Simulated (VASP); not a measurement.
A run of VASP 6.6.1 is set up as follows.

File INCAR:

```
  PREC = Accurate
  ENCUT = 400
  EDIFF = 1E-6
  ISMEAR = 0
  SIGMA = 0.03
  LREAL = False
  LASPH = True
  NELM = 120
  ALGO = Normal
  ISIF = 2
  LWAVE = False
  LCHARG = False
  LDIPOL = True
  IDIPOL = 3
  DIPOL = 0.5 0.5 0.284
  GGA = CA
  NBANDS = 20
  GGA_COMPAT = False
  NELMDL = -8
```

File KPOINTS:

```
regular mesh
0
Gamma
  12 12 1
```

Contents of POSCAR:

```
WSeS
1.0
    3.1856142160      0.0000000000      0.0000000000
   -1.5928071080      2.7588228377      0.0000000000
    0.0000000000      0.0000000000     30.1999999990
S W Se
1 1 1
Direct
    0.6666666667      0.3333333333      0.2315418570
    0.3333333333      0.6666666667      0.2821058814
    0.6666666667      0.3333333333      0.3383390166
```

Potentials or basis: VASP PAW LDA potentials, release 64 (S, W_sv, Se).

Launch:

```bash
$ cat potpaw_LDA.64/S/POTCAR potpaw_LDA.64/W_sv/POTCAR potpaw_LDA.64/Se/POTCAR > POTCAR
$ mpirun -np 1 vasp_std > vasp.out
```

Task: Estimate the band gap on the k mesh.

Result: 1.84 eV (least direct gap 1.89 eV).

Task: Estimate the largest force.

Result: 0.108 eV/Å.

Forces in eV/Å, atoms in the order of the input:
```
S    0.000  0.000 -0.048
W    0.000  0.000 -0.060
Se   0.000  0.000  0.108
```

Caveat: spin-orbit coupling is left out, which moves the levels of the heavy elements.

Cost: the LDA single point behind this (3 atoms in its input) took 3.3 min on one MPI rank of Intel Xeon 8481C. The host was shared with other jobs, which can slow a run.
